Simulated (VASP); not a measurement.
Input of a VASP 6.6.1 run:

Contents of INCAR:

```
PREC = Accurate ; ENCUT = 400
EDIFF = 1E-6 ; ISMEAR = 0
SIGMA = 0.02 ; LREAL = F
LASPH = T ; NELM = 120
ALGO = Normal ; ISIF = 2
LWAVE = F ; LCHARG = F
LDIPOL = T ; IDIPOL = 3
DIPOL = 0.5 0.5 0.438 ; GGA = PE
NBANDS = 20 ; GGA_COMPAT = F
NELMDL = -8
```

File KPOINTS:

```
Automatic mesh
0
Gamma
  12 12 1
```

File POSCAR:

```
MoSe2
1.0
    3.3529002688     -0.0000000003      0.0000000000
   -1.6764501342      2.9036968093      0.0000000000
    0.0000000000      0.0000000000     30.4752706139
Se Mo
2 1
Direct
    0.3333333333      0.6666666667      0.3832715204
    0.3333333333      0.6666666667      0.4920372159
    0.6666666667      0.3333333333      0.4376543682
```

Potentials or basis: VASP PAW PBE potentials, release 64 (Se, Mo_sv).

Run with:

```sh
$ cat potpaw_PBE.64/Se/POTCAR potpaw_PBE.64/Mo_sv/POTCAR > POTCAR
$ mpirun -np 1 vasp_std > vasp.out
```

Q: Predict the band gap on the k mesh.

A: 1.35 eV.

Q: What does it give for the largest force?

A: 0.040 eV/Å.

Forces in eV/Å, atoms in the order of the input:
```
Se   0.000  0.000 -0.040
Se   0.000  0.000  0.040
Mo   0.000  0.000  0.000
```

Timing: the PBE single point behind this (3 atoms in its input) took 1.9 min (wall time) on one MPI rank of Intel Xeon 8481C. The host was shared, so the time is rough.
